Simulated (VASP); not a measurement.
A run of VASP 6.6.1:

INCAR

```
SYSTEM = B
  ALGO = Normal
  EDIFF = 1E-7
  EDIFFG = -0.005
  ENCUT = 500
  GGA = PS
  GGA_COMPAT = .False.
  IBRION = 2
  ISIF = 3
  ISMEAR = -1
  LASPH = .True.
  LCHARG = .False.
  LREAL = .False.
  LWAVE = .False.
  NELM = 120
  NELMIN = 4
  NSW = 60
  PREC = Accurate
  SIGMA = 0.1
```

File KPOINTS:

```
k-points
0
Gamma
  23 23 23
  0 0 0
```

File POSCAR:

```
B
1.0
    0.0000000000      1.4812480342      1.4812480342
    1.4812480342      0.0000000000      1.4812480342
    1.4812480342      1.4812480342      0.0000000000
B
1
Direct
    0.0000000000      0.0000000000      0.0000000000
```

Potentials or basis: VASP PAW PBE potentials, release 64 (B).

The run is started by

```bash
$ cat potpaw_PBE.64/B/POTCAR > POTCAR
$ mpirun -np 1 vasp_std > vasp.out
```

Hardware: 1 thread of Intel Xeon 8481C (shared host).

Task: Estimate the wall time of this run.

Result: Wall time 8.9 s on 1 thread of Intel Xeon 8481C, on a shared host, peak memory 0.12 GiB. Counts: scf iterations 22, k points 364, ion steps 3.
